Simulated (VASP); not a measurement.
# BN (Imm2) in VASP: single point with PBE

Aim: the single point of BN with PBE.

Program: VASP 6.6.1. These are calculated values, not measurements. Logs are shortened: lines on timing, memory, paths and dates and some standing lists are left out, and cuts for length are marked.

## Step 1: The cell of the first run

The structure is orthorhombic, space group Imm2 (No. 44). The conventional cell has a = 2.544 Å, b = 2.586 Å, c = 3.598 Å, α = 90.00°, β = 90.00°, γ = 90.00°. Within 2.1 Å of B (site symmetry mm2) lie 4 N at 1.56 to 1.58 Å. Within 2.1 Å of N (site symmetry mm2) lie 4 B at 1.56 to 1.58 Å.

## Step 2: Single point, PBE

INCAR

```
SYSTEM = BN
  ALGO = Normal
  EDIFF = 1E-6
  ENCUT = 600
  GGA = PE
  GGA_COMPAT = .FALSE.
  ISIF = 2
  ISMEAR = 0
  LASPH = .TRUE.
  LCHARG = .FALSE.
  LREAL = .FALSE.
  LWAVE = .FALSE.
  NBANDS = 16
  NELM = 120
  PREC = Accurate
  SIGMA = 0.1
```

KPOINTS

```
k-points
0
G
  8 6 8
  0 0 0
```

POSCAR

```
BN
1.0
    2.5442563774      0.0000000000      0.0000000000
    0.0000000000      3.5981218750      0.0000000000
    0.0000000000      0.0000000000      2.5857122262
B N
2 2
Direct
    0.0000000000      0.0000000000      0.0000000000
    0.5000000000      0.5000000000      0.5000000000
    0.0000000000      0.2500000000      0.5000000000
    0.5000000000      0.7500000000      0.0000000000
```

Potentials or basis: VASP PAW PBE potentials, release 64 (B, N).

Command:

```sh
$ cat potpaw_PBE.64/B/POTCAR potpaw_PBE.64/N/POTCAR > POTCAR
$ mpirun -np 1 vasp_std > vasp.out
```

OUTCAR:

```text
SYSTEM = BN
   EDIFF = 1E-6
   ENCUT = 600
   GGA = PE
   ISIF = 2
   ISMEAR = 0
   LASPH = .TRUE.
   LREAL = .FALSE.
   NELM = 120
   PREC = Accurate

 ion  position               nearest neighbor table
   1  0.000  0.000  0.000-   4 1.56   4 1.56   3 1.58   3 1.58
   2  0.500  0.500  0.500-   3 1.56   3 1.56   4 1.58   4 1.58
   3  0.000  0.250  0.500-   2 1.56   2 1.56   1 1.58   1 1.58
   4  0.500  0.750  0.000-   1 1.56   1 1.56   2 1.58   2 1.58

  LATTYP: Found a simple orthorhombic cell.
 ALAT       =     2.5442563774
 B/A-ratio  =     1.0162938960
 C/A-ratio  =     1.4142135623

  Lattice vectors:

 A1 = (  -2.5442563774,   0.0000000000,   0.0000000000)
 A2 = (   0.0000000000,   0.0000000000,   2.5857122262)
 A3 = (   0.0000000000,   3.5981218750,   0.0000000000)

Analysis of symmetry for initial positions (statically):
=====================================================================
 Subroutine PRICEL returns following result:

  LATTYP: Found a body centered orthorhombic cell.
 ALAT       =     2.5442563774
 B/A-ratio  =     1.0162938960
 C/A-ratio  =     1.4142135623

  Lattice vectors:

 A1 = (   1.2721281887,   1.7990609375,   1.2928561131)
 A2 = (  -1.2721281887,   1.7990609375,  -1.2928561131)
 A3 = (  -1.2721281887,  -1.7990609375,   1.2928561131)

   2 primitive cells build up your supercell.

 Routine SETGRP: Setting up the symmetry group for a
 simple orthorhombic supercell.

 Subroutine GETGRP returns: Found  4 space group operations
 (whereof  4 operations were pure point group operations)
 out of a pool of  8 trial point group operations.

The static configuration has the point symmetry C_2v.

Analysis of symmetry for dynamics (positions and initial velocities):
=====================================================================
 Subroutine PRICEL returns following result:

  LATTYP: Found a body centered orthorhombic cell.
 ALAT       =     2.5442563774
 B/A-ratio  =     1.0162938960
 C/A-ratio  =     1.4142135623

  Lattice vectors:

 A1 = (   1.2721281887,   1.7990609375,   1.2928561131)
 A2 = (  -1.2721281887,   1.7990609375,  -1.2928561131)
 A3 = (  -1.2721281887,  -1.7990609375,   1.2928561131)
[... 105 lines left out ...]
   LNONCOLLINEAR =      F non collinear calculations
   LSORBIT =      F    spin-orbit coupling
   LASPH  =      T    aspherical Exc in radial PAW
   ENCUT  =  600.0 eV  44.10 Ry    6.64 a.u.   5.08  7.19  5.16*2*pi/ulx,y,z
   NELM   =    120;   NELMIN=  2; NELMDL= -5     # of ELM steps
   EDIFF  = 0.1E-05   stopping-criterion for ELM
   LREAL  =      F    real-space projection
   EDIFFG = 0.1E-04   stopping-criterion for IOM
   NSW    =      0    number of steps for IOM
   IBRION =     -1    ionic relax: 0-MD 1-quasi-New 2-CG
   NFREE  =      0    steps in history (QN), initial steepest desc. (CG)
   ISIF   =      2    stress and relaxation
   ISYM   =      2    0-nonsym 1-usesym 2-fastsym
   POTIM  = 0.5000    time-step for ionic-motion
   TEBEG  =    0.0;   TEEND  =   0.0 temperature during run
   PSTRESS=    0.0 pullay stress
   NELECT =      16.0000    total number of electrons
   NUPDOWN=      -1.0000    fix difference up-down
   EMIN   =  10.00;   EMAX   =-10.00  energy-range for DOS
   EFERMI =   0.00;   METHOD = LEGACY
   ISMEAR =     0;   SIGMA  =   0.10  broadening in eV -4-tet -1-fermi 0-gaus
   EFERMI_NEDOS =   21; number of points for ismear=-14 and -15
   IALGO  =     38    algorithm
   IMIX   =      4    mixing-type and parameters
     AMIX     =   0.40;   BMIX     =  1.00
     AMIX_MAG =   1.60;   BMIX_MAG =  1.00
  volume/ion in A,a.u.               =       5.92        39.93
  Fermi-wavevector in a.u.,A,eV,Ry     =   1.436732  2.715030 28.085141  2.064200
  Thomas-Fermi vector in A             =   2.555888
   LORBIT       =      0    0 simple, 1 ext, 2 COOP (PROOUT), +10 PAW based schemes
   GGA     = PE    functional components
   LHFCALC =     F    Hartree Fock is set to
   AEXX    =    0.0000 exact exchange contribution
   IVDW    =     0    specifies the selected vdW correction
   LEPSILON=     F    determine dielectric tensor
   LRPA    =     F    only Hartree local field effects (RPA)
 non-spin polarized calculation
 Gauss-broadening in eV      SIGMA  =   0.10
  energy-cutoff  :      600.00
  volume of cell :       23.67
 maximum number of plane-waves:       808
   NGX = 11   NGY = 15   NGZ = 11

 number of electron      16.0000002 magnetization

 Free energy of the ion-electron system (eV)
  ---------------------------------------------------
  ext. energy  EPLUGINS =         0.00000000
  ---------------------------------------------------
  free energy    TOTEN  =       -34.89710303 eV

  energy without entropy =      -34.89710303  energy(sigma->0) =      -34.89710303

 E-fermi :   7.9196     XC(G=0): -12.8117

 val. band max:        7.4263030057   @ k =   0.0000   0.0000   0.0000
 cond. band min:      11.7254495570   @ k =   0.0000   0.0000   0.0000
 fundamental gap:      4.2991465513
 Fermi energy:         7.9195695210

 k-point     1 :       0.0000    0.0000    0.0000
  band No.  band energies     occupation
      1     -12.8307      2.00000
      2      -7.2010      2.00000
      3      -1.4464      2.00000
      4       2.2645      2.00000
      5       2.5592      2.00000
      6       7.3232      2.00000
[... 433 lines left out ...]
      3      -0.8998      2.00000
      4       0.6290      2.00000
      5       1.6854      2.00000
      6       3.1607      2.00000
[... 8 lines left out ...]
     15      21.9628      0.00000
     16      23.9781      0.00000

 [... further k-points ...]

------------------------ aborting loop because EDIFF is reached ----------------------------------------

  FORCE on cell =-STRESS in cart. coord.  units (eV):
  Direction    XX          YY          ZZ          XY          YZ          ZX
  --------------------------------------------------------------------------------------
  -------------------------------------------------------------------------------------
  Total        1.1740003      0.8114430     -0.9656350      0.0000000      0.0000000      0.0000000
  in kB       79.4624302     54.9226725    -65.3591881      0.0000000      0.0000000      0.0000000
  external PRESSURE =      23.0086382 kB  Pullay stress =       0.0000000 kB

 VOLUME and BASIS-vectors are now :
 -----------------------------------------------------------------------------
  energy-cutoff  :      600.00
  volume of cell :       23.67
      direct lattice vectors                 reciprocal lattice vectors
     2.544256377  0.000000000  0.000000000     0.393042151  0.000000000  0.000000000
     0.000000000  3.598121875  0.000000000     0.000000000  0.277922770  0.000000000
     0.000000000  0.000000000  2.585712226     0.000000000  0.000000000  0.386740640

 POSITION                                       TOTAL-FORCE (eV/Angst)
 -----------------------------------------------------------------------------------
      0.00000      0.00000      0.00000         0.000000      0.029815     -0.000000
      1.27213      1.79906      1.29286         0.000000      0.029815     -0.000000
      0.00000      0.89953      1.29286         0.000000     -0.029815     -0.000000
      1.27213      2.69859      0.00000         0.000000     -0.029815      0.000000
 -----------------------------------------------------------------------------------
    total drift:                                0.000000     -0.000346     -0.000000

  FREE ENERGIE OF THE ION-ELECTRON SYSTEM (eV)
  ---------------------------------------------------
  free  energy   TOTEN  =       -34.8971030325 eV

  energy  without entropy=      -34.8971030325  energy(sigma->0) =      -34.89710303
```

OSZICAR:

```text
N       E                     dE             d eps       ncg     rms          rms(c)
DAV:   1     0.484862276598E+02    0.48486E+02   -0.94225E+03  3200   0.111E+03
DAV:   2    -0.340983875087E+02   -0.82585E+02   -0.77084E+02  4584   0.263E+02
DAV:   3    -0.368175014143E+02   -0.27191E+01   -0.27118E+01  3848   0.439E+01
DAV:   4    -0.368245470219E+02   -0.70456E-02   -0.70449E-02  3800   0.251E+00
DAV:   5    -0.368245670116E+02   -0.19990E-04   -0.19990E-04  3760   0.125E-01    0.944E+00
DAV:   6    -0.350560905358E+02    0.17685E+01   -0.22995E+00  4120   0.144E+01    0.446E+00
DAV:   7    -0.349253051399E+02    0.13079E+00   -0.33933E-01  3904   0.474E+00    0.274E+00
DAV:   8    -0.348982888306E+02    0.27016E-01   -0.51454E-02  3720   0.190E+00    0.270E-01
DAV:   9    -0.348968310158E+02    0.14578E-02   -0.20109E-03  3760   0.623E-01    0.138E-01
DAV:  10    -0.348971007750E+02   -0.26976E-03   -0.52618E-04  3880   0.185E-01    0.293E-02
DAV:  11    -0.348971031535E+02   -0.23785E-05   -0.46368E-05  4008   0.674E-02    0.165E-02
DAV:  12    -0.348971030325E+02    0.12102E-06   -0.65795E-06  3896   0.271E-02
   1 F= -.34897103E+02 E0= -.34897103E+02  d E =-.401375E-14
```

Wall time 38 s (1 thread of Intel Xeon (Emerald Rapids), shared host); peak memory 0.16 GiB.

Results:

* Free energy: -34.8971 eV
* Pressure: 2.3 GPa
* Largest force: 0.030 eV/Å
* Band gap on the k mesh: 4.30 eV

Forces on the atoms (eV/Å):
```
B    0.000  0.030  0.000
B    0.000  0.030  0.000
N    0.000 -0.030  0.000
N    0.000 -0.030  0.000
```

Caveat: the stress differs along the axes, from -7 to 8 GPa. A k mesh can miss the band edges.
